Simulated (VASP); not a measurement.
# LiCl (P4_2/mbc) in VASP: notebook

The runs below take LiCl through single point, with PBE, LDA.

Program: VASP 6.6.1. These are calculated values, not measurements. Logs are shortened: lines on timing, memory, paths and dates and some standing lists are left out, and cuts for length are marked.

### 1 The cell of the first run

The typed cell holds 16 atoms: a = 8.339 Å, b = 8.339 Å, c = 5.187 Å, α = 90.00°, β = 90.00°, γ = 90.00°.

### 2 Single point, PBE

File INCAR:

```
PREC = Accurate ; ENCUT = 520
EDIFF = 1E-6 ; ISMEAR = 0
SIGMA = 0.02 ; LREAL = Auto
LASPH = True ; NELM = 80
ALGO = Normal ; ISIF = 2
LWAVE = False ; LCHARG = False
GGA = PE ; NBANDS = 54
```

File KPOINTS:

```
Automatic mesh
0
Gamma
  4 4 6
```

File POSCAR:

```
LiCl
1.0
    8.3394806307      0.0000000000      0.0000000000
    0.0000000000      8.3394806307      0.0000000000
    0.0000000000      0.0000000000      5.1869643518
Li Cl
8 8
Direct
    0.6424705774      0.6421228356      0.0000000000
    0.8578771644      0.8575294226      0.5000000000
    0.3575294226      0.3578771644      0.0000000000
    0.1421228356      0.1424705774      0.5000000000
    0.6421228356      0.3575294226      0.5000000000
    0.8575294226      0.1421228356      0.0000000000
    0.3578771644      0.6424705774      0.5000000000
    0.1424705774      0.8578771644      0.0000000000
    0.1517089225      0.8486721080      0.5000000000
    0.3486721080      0.6517089225      0.0000000000
    0.8482910775      0.1513278920      0.5000000000
    0.6513278920      0.3482910775      0.0000000000
    0.1513278920      0.1517089225      0.0000000000
    0.3482910775      0.3486721080      0.5000000000
    0.8486721080      0.8482910775      0.0000000000
    0.6517089225      0.6513278920      0.5000000000
```

Potentials or basis: VASP PAW PBE potentials, release 64 (Li_sv, Cl).

Launch:

```sh
$ cat potpaw_PBE.64/Li_sv/POTCAR potpaw_PBE.64/Cl/POTCAR > POTCAR
$ mpirun -np 1 vasp_std > vasp.out
```

OUTCAR:

```text
PREC = Accurate
   ENCUT = 520
   EDIFF = 1E-6
   ISMEAR = 0
   LREAL = Auto
   LASPH = True
   NELM = 80
   ISIF = 2
   GGA = PE

 ion  position               nearest neighbor table
   1  0.642  0.642  0.000-  15 2.43  10 2.45  12 2.45  16 2.60  16 2.60
   2  0.858  0.858  0.500-  16 2.43  11 2.45   9 2.45  15 2.60  15 2.60
   3  0.358  0.358  0.000-  13 2.43  12 2.45  10 2.45  14 2.60  14 2.60
   4  0.142  0.142  0.500-  14 2.43   9 2.45  11 2.45  13 2.60  13 2.60
   5  0.642  0.358  0.500-  11 2.43  16 2.45  14 2.45  12 2.60  12 2.60
   6  0.858  0.142  0.000-  12 2.43  13 2.45  15 2.45  11 2.60  11 2.60
[... 8 lines left out ...]
  15  0.849  0.848  0.000-   1 2.43   8 2.45   6 2.45   2 2.60   2 2.60
  16  0.652  0.651  0.500-   2 2.43   5 2.45   7 2.45   1 2.60   1 2.60

  LATTYP: Found a simple tetragonal cell.
 ALAT       =     8.3394806307
 C/A-ratio  =     0.6219769050

  Lattice vectors:

 A1 = (   8.3394806307,   0.0000000000,   0.0000000000)
 A2 = (   0.0000000000,   8.3394806307,   0.0000000000)
 A3 = (   0.0000000000,   0.0000000000,   5.1869643518)

Analysis of symmetry for initial positions (statically):
=====================================================================
 Subroutine PRICEL returns:
 Original cell was already a primitive cell.

 Routine SETGRP: Setting up the symmetry group for a
 simple tetragonal supercell.

 Subroutine GETGRP returns: Found 16 space group operations
 (whereof  4 operations were pure point group operations)
 out of a pool of 16 trial point group operations.

The static configuration has the point symmetry C_2h.
 The point group associated with its full space group is D_4h.

Analysis of symmetry for dynamics (positions and initial velocities):
=====================================================================
 Subroutine PRICEL returns:
 Original cell was already a primitive cell.

 Routine SETGRP: Setting up the symmetry group for a
 simple tetragonal supercell.

 Subroutine GETGRP returns: Found 16 space group operations
 (whereof  4 operations were pure point group operations)
 out of a pool of 16 trial point group operations.

The dynamic configuration has the point symmetry C_2h.
 The point group associated with its full space group is D_4h.

 Subroutine INISYM returns: Found 16 space group operations
 (whereof  4 operations are pure point group operations),
 and found     1 'primitive' translations

----------------------------------------------------------------------------------------

[... 125 lines left out ...]
   ISIF   =      2    stress and relaxation
   ISYM   =      2    0-nonsym 1-usesym 2-fastsym
   POTIM  = 0.5000    time-step for ionic-motion
   TEBEG  =    0.0;   TEEND  =   0.0 temperature during run
   PSTRESS=    0.0 pullay stress
   NELECT =      80.0000    total number of electrons
   NUPDOWN=      -1.0000    fix difference up-down
   EMIN   =  10.00;   EMAX   =-10.00  energy-range for DOS
   EFERMI =   0.00;   METHOD = LEGACY
   ISMEAR =     0;   SIGMA  =   0.02  broadening in eV -4-tet -1-fermi 0-gaus
   EFERMI_NEDOS =   21; number of points for ismear=-14 and -15
   IALGO  =     38    algorithm
   IMIX   =      4    mixing-type and parameters
     AMIX     =   0.40;   BMIX     =  1.00
     AMIX_MAG =   1.60;   BMIX_MAG =  1.00
  volume/ion in A,a.u.               =      22.55       152.15
  Fermi-wavevector in a.u.,A,eV,Ry     =   0.990926  1.872578 13.360018  0.981934
  Thomas-Fermi vector in A             =   2.122631
   LORBIT       =      0    0 simple, 1 ext, 2 COOP (PROOUT), +10 PAW based schemes
   GGA     = PE    functional components
   LHFCALC =     F    Hartree Fock is set to
   AEXX    =    0.0000 exact exchange contribution
   IVDW    =     0    specifies the selected vdW correction
   LEPSILON=     F    determine dielectric tensor
   LRPA    =     F    only Hartree local field effects (RPA)
 non-spin polarized calculation
 Gauss-broadening in eV      SIGMA  =   0.02
  energy-cutoff  :      520.00
  volume of cell :      360.74
 maximum number of plane-waves:      9748
 NGX is ok and might be reduce to    64

 number of electron      79.9999974 magnetization

 Free energy of the ion-electron system (eV)
  ---------------------------------------------------
  ext. energy  EPLUGINS =         0.00000000
  ---------------------------------------------------
  free energy    TOTEN  =       -58.83278710 eV

  energy without entropy =      -58.83278710  energy(sigma->0) =      -58.83278710

 E-fermi :  -1.0766     XC(G=0):  -7.1757

 val. band max:       -1.2491526995   @ k =   0.0000   0.0000   0.0000
 cond. band min:       4.1786792917   @ k =   0.0000   0.0000   0.0000
 fundamental gap:      5.4278319912
 Fermi energy:        -1.0766224898

 k-point     1 :       0.0000    0.0000    0.0000
  band No.  band energies     occupation
      1     -44.8014      2.00000
      2     -44.8003      2.00000
      3     -44.7988      2.00000
      4     -44.7988      2.00000
      5     -44.7985      2.00000
      6     -44.7978      2.00000
[... 1309 lines left out ...]
     51       7.8398      0.00000
     52       7.8411      0.00000
 [bands above 52 left out]

------------------------ aborting loop because EDIFF is reached ----------------------------------------

  FORCE on cell =-STRESS in cart. coord.  units (eV):
  Direction    XX          YY          ZZ          XY          YZ          ZX
  --------------------------------------------------------------------------------------
  -------------------------------------------------------------------------------------
  Total       -0.1335400     -0.1335400     -0.1971902      0.0000000     -0.0000000      0.0000000
  in kB       -0.5931036     -0.5931036     -0.8757996      0.0000000     -0.0000000      0.0000000
  external PRESSURE =      -0.6873356 kB  Pullay stress =       0.0000000 kB

 VOLUME and BASIS-vectors are now :
 -----------------------------------------------------------------------------
  energy-cutoff  :      520.00
  volume of cell :      360.74
      direct lattice vectors                 reciprocal lattice vectors
     8.339480631  0.000000000  0.000000000     0.119911544  0.000000000  0.000000000
     0.000000000  8.339480631  0.000000000     0.000000000  0.119911544  0.000000000
     0.000000000  0.000000000  5.186964352     0.000000000  0.000000000  0.192790991

 POSITION                                       TOTAL-FORCE (eV/Angst)
 -----------------------------------------------------------------------------------
      5.35787      5.35497      0.00000         0.000487      0.001520     -0.000000
      7.15425      7.15135      2.59348        -0.001520     -0.000487     -0.000000
      2.98161      2.98451      0.00000        -0.000487     -0.001520      0.000000
      1.18523      1.18813      2.59348         0.001520      0.000487      0.000000
      5.35497      2.98161      2.59348         0.001520     -0.000487     -0.000000
      7.15135      1.18523      0.00000        -0.000487      0.001520      0.000000
[... 8 lines left out ...]
      7.07748      7.07431      0.00000        -0.001996     -0.001606     -0.000000
      5.43491      5.43174      2.59348         0.001606      0.001996     -0.000000
 -----------------------------------------------------------------------------------
    total drift:                               -0.000000      0.000000      0.000000

  FREE ENERGIE OF THE ION-ELECTRON SYSTEM (eV)
  ---------------------------------------------------
  free  energy   TOTEN  =       -58.8327870951 eV

  energy  without entropy=      -58.8327870951  energy(sigma->0) =      -58.83278710
```

stdout:

```text
POSCAR found type information on POSCAR LiCl
 POSCAR found :  2 types and      16 ions
 scaLAPACK will be used
 LDA part: xc-table for (Slater+PW92), standard interpolation
 POSCAR, INCAR and KPOINTS ok, starting setup
 FFT: planning ... GRIDC
 FFT: planning ... GRID_SOFT
 FFT: planning ... GRID
 WAVECAR not read
 entering main loop
```

Wall time 3.4 min (1 thread of Intel Xeon 6975P-C (Granite Rapids), shared host); peak memory 0.57 GiB.

What came out:

```yaml
Free_energy: -58.8328 eV
Band_gap_on_the_k_mesh: 5.43 eV
```

Forces in eV/Å, atoms in the order of the input:
```
Li   0.000  0.002  0.000
Li  -0.002  0.000  0.000
Li   0.000 -0.002  0.000
Li   0.002  0.000  0.000
Li   0.002  0.000  0.000
Li   0.000  0.002  0.000
Li  -0.002  0.000  0.000
Li   0.000 -0.002  0.000
Cl   0.002 -0.002  0.000
Cl  -0.002  0.002  0.000
Cl  -0.002  0.002  0.000
Cl   0.002 -0.002  0.000
Cl   0.002  0.002  0.000
Cl  -0.002 -0.002  0.000
Cl  -0.002 -0.002  0.000
Cl   0.002  0.002  0.000
```

Levels at points of the mesh, in eV from the valence-band top:
```csv
k point,band 38,band 39,band 40,band 41,band 42,band 43
"(0.00, 0.00, 0.00)",-0.40,-0.40,0.00,5.43,7.42,7.95
"(0.50, 0.00, 0.00)",-0.51,-0.27,-0.27,6.22,6.22,8.00
"(0.50, 0.50, 0.00)",-0.44,-0.37,-0.37,6.50,6.50,7.25
"(0.00, 0.00, 0.50)",-0.24,-0.24,-0.24,7.18,7.18,7.37
"(0.50, 0.00, 0.50)",-0.22,-0.22,-0.22,7.03,7.03,7.03
"(0.50, 0.50, 0.50)",-0.20,-0.20,-0.20,6.80,6.80,6.80
```

Caveat: the cutoff is under 1.25 times the usual one of these potentials, so pressure, stress and relaxed cells hold a basis-set (Pulay) error. A k mesh can miss the band edges.

### 3 Single point, LDA

File INCAR:

```
SYSTEM = LiCl
PREC = Accurate
ENCUT = 520
EDIFF = 1E-6
ISMEAR = 0
SIGMA = 0.02
LREAL = Auto
LASPH = .TRUE.
NELM = 100
ALGO = Normal
ISIF = 2
LWAVE = .FALSE.
LCHARG = .TRUE.
LELF = .TRUE.
LVHAR = .TRUE.
NBANDS = 54
```

File KPOINTS:

```
Automatic mesh
0
G
  4 4 6
  0 0 0
```

POSCAR is that of step 2.

Potentials or basis: VASP PAW LDA potentials, release 64 (Li_sv, Cl).

Launch:

```sh
$ cat potpaw_LDA.64/Li_sv/POTCAR potpaw_LDA.64/Cl/POTCAR > POTCAR
$ mpirun -np 1 vasp_std > vasp.out
```

OUTCAR:

```text
SYSTEM = LiCl
   PREC = Accurate
   ENCUT = 520
   EDIFF = 1E-6
   ISMEAR = 0
   LREAL = Auto
   LASPH = .TRUE.
   NELM = 100
   ISIF = 2

 ion  position               nearest neighbor table
   1  0.642  0.642  0.000-  15 2.43  10 2.45  12 2.45  16 2.60  16 2.60
   2  0.858  0.858  0.500-  16 2.43  11 2.45   9 2.45  15 2.60  15 2.60
   3  0.358  0.358  0.000-  13 2.43  12 2.45  10 2.45  14 2.60  14 2.60
   4  0.142  0.142  0.500-  14 2.43   9 2.45  11 2.45  13 2.60  13 2.60
   5  0.642  0.358  0.500-  11 2.43  16 2.45  14 2.45  12 2.60  12 2.60
   6  0.858  0.142  0.000-  12 2.43  13 2.45  15 2.45  11 2.60  11 2.60
[... 8 lines left out ...]
  15  0.849  0.848  0.000-   1 2.43   8 2.45   6 2.45   2 2.60   2 2.60
  16  0.652  0.651  0.500-   2 2.43   5 2.45   7 2.45   1 2.60   1 2.60

  LATTYP: Found a simple tetragonal cell.
 ALAT       =     8.3394806307
 C/A-ratio  =     0.6219769050

  Lattice vectors:

 A1 = (   8.3394806307,   0.0000000000,   0.0000000000)
 A2 = (   0.0000000000,   8.3394806307,   0.0000000000)
 A3 = (   0.0000000000,   0.0000000000,   5.1869643518)

Analysis of symmetry for initial positions (statically):
=====================================================================
 Subroutine PRICEL returns:
 Original cell was already a primitive cell.

[... 211 lines left out ...]
      4     -43.9191      2.00000
      5     -43.9188      2.00000
      6     -43.9180      2.00000
[... 1309 lines left out ...]
     51       7.3824      0.00000
     52       7.3838      0.00000
 [bands above 52 left out]

------------------------ aborting loop because EDIFF is reached ----------------------------------------

  FORCE on cell =-STRESS in cart. coord.  units (eV):
  Direction    XX          YY          ZZ          XY          YZ          ZX
  --------------------------------------------------------------------------------------
  -------------------------------------------------------------------------------------
  Total       -4.8372114     -4.8372114     -6.2026839      0.0000000      0.0000000      0.0000000
  in kB      -21.4839621    -21.4839621    -27.5485634      0.0000000      0.0000000      0.0000000
  external PRESSURE =     -23.5054958 kB  Pullay stress =       0.0000000 kB

 VOLUME and BASIS-vectors are now :
 -----------------------------------------------------------------------------
  energy-cutoff  :      520.00
  volume of cell :      360.74
      direct lattice vectors                 reciprocal lattice vectors
     8.339480631  0.000000000  0.000000000     0.119911544  0.000000000  0.000000000
     0.000000000  8.339480631  0.000000000     0.000000000  0.119911544  0.000000000
     0.000000000  0.000000000  5.186964352     0.000000000  0.000000000  0.192790991

 POSITION                                       TOTAL-FORCE (eV/Angst)
 -----------------------------------------------------------------------------------
      5.35787      5.35497      0.00000        -0.016070     -0.014938      0.000000
      7.15425      7.15135      2.59348         0.014938      0.016070     -0.000000
      2.98161      2.98451      0.00000         0.016070      0.014938     -0.000000
      1.18523      1.18813      2.59348        -0.014938     -0.016070      0.000000
      5.35497      2.98161      2.59348        -0.014938      0.016070     -0.000000
      7.15135      1.18523      0.00000         0.016070     -0.014938      0.000000
[... 8 lines left out ...]
      7.07748      7.07431      0.00000         0.063344      0.064133     -0.000000
      5.43491      5.43174      2.59348        -0.064133     -0.063344      0.000000
 -----------------------------------------------------------------------------------
    total drift:                               -0.000000      0.000000      0.000000

  FREE ENERGIE OF THE ION-ELECTRON SYSTEM (eV)
  ---------------------------------------------------
  free  energy   TOTEN  =       -63.4681915755 eV

  energy  without entropy=      -63.4681915755  energy(sigma->0) =      -63.46819158
```

stdout:

```text
POSCAR found type information on POSCAR LiCl
 POSCAR found :  2 types and      16 ions
 scaLAPACK will be used
 LDA part: xc-table for (Slater(with rela. corr.)+CA(PZ))
 , standard interpolation
 POSCAR, INCAR and KPOINTS ok, starting setup
 FFT: planning ... GRIDC
 FFT: planning ... GRID_SOFT
 FFT: planning ... GRID
 WAVECAR not read
 entering main loop
```

Wall time 3.8 min (1 thread of Intel Xeon 6975P-C (Granite Rapids), shared host); peak memory 0.48 GiB.

What came out:

- Free energy: -63.4682 eV
- Largest force: 0.090 eV/Å
- Band gap on the k mesh: 5.12 eV

Forces on the atoms (eV/Å):
```
Li  -0.016 -0.015  0.000
Li   0.015  0.016  0.000
Li   0.016  0.015  0.000
Li  -0.015 -0.016  0.000
Li  -0.015  0.016  0.000
Li   0.016 -0.015  0.000
Li   0.015 -0.016  0.000
Li  -0.016  0.015  0.000
Cl  -0.064  0.063  0.000
Cl   0.063 -0.064  0.000
Cl   0.064 -0.063  0.000
Cl  -0.063  0.064  0.000
Cl  -0.063 -0.064  0.000
Cl   0.064  0.063  0.000
Cl   0.063  0.064  0.000
Cl  -0.064 -0.063  0.000
```

Caveat: the cutoff is under 1.25 times the usual one of these potentials, so pressure, stress and relaxed cells hold a basis-set (Pulay) error. A k mesh can miss the band edges.
